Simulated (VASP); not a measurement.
Input of a VASP 6.6.1 run:

POSCAR

```
LiF
1.0
    0.0000000000      1.8528800000      2.0140000000
    1.8528800000      0.0000000000      2.0140000000
    1.8528800000      1.8528800000      0.0000000000
Li F
1 1
Direct
    0.0000000000      0.0000000000      0.0000000000
    0.5000000000      0.5000000000      0.5000000000
```

The input INCAR.step1:

```
SYSTEM = LiF
PREC = Accurate
ENCUT = 1490
ISMEAR = 0
SIGMA = 0.05
LREAL = .FALSE.
LASPH = .TRUE.
NELM = 120
NBANDS = 12
GGA = PE
ALGO = Normal
EDIFF = 1E-5
LWAVE = .TRUE.
LCHARG = .FALSE.
GGA_COMPAT = .FALSE.
```

Contents of INCAR.step2:

```
SYSTEM = LiF
PREC = Accurate
ENCUT = 1490
EDIFF = 1E-6
ISMEAR = 0
SIGMA = 0.05
LREAL = .FALSE.
LASPH = .TRUE.
NELM = 120
ALGO = Normal
ISIF = 2
LWAVE = .FALSE.
LCHARG = .FALSE.
METAGGA = R2SCAN
LMIXTAU = .TRUE.
NBANDS = 12
ISTART = 1
GGA_COMPAT = .FALSE.
```

The input KPOINTS:

```
regular mesh
0
G
  10 10 10
  0 0 0
```

Potentials or basis: VASP PAW PBE potentials, release 64 (Li_sv, F_h).

The run is started by

```console
$ cat potpaw_PBE.64/Li_sv/POTCAR potpaw_PBE.64/F_h/POTCAR > POTCAR
$ cp INCAR.step1 INCAR
$ mpirun -np 1 vasp_std > vasp.out
$ cp INCAR.step2 INCAR
$ mpirun -np 1 vasp_std > vasp.out
```

**Question.** Estimate the band gap on the k mesh.

**Answer.** 11.74 eV.

**Question.** Estimate the pressure.

**Answer.** 14.7 GPa.

Stress tensor (GPa, compression positive):
```
19.58  0.00  0.00
 0.00 19.58  0.00
 0.00  0.00  5.02
```

Caveat: the cell differs from its parent crystal (strain -0.080 along x and y, +0.000 along z); the stress differs along the axes, from 5 to 20 GPa; the PAW data sets were made with another functional, which shifts forces and pressure a little. A k mesh can miss the band edges.

The r2SCAN single point behind this (2 atoms in its input) needed 7.9 min on one MPI rank of AMD EPYC 7R43 (Zen 3). The host was shared, so the time is rough.
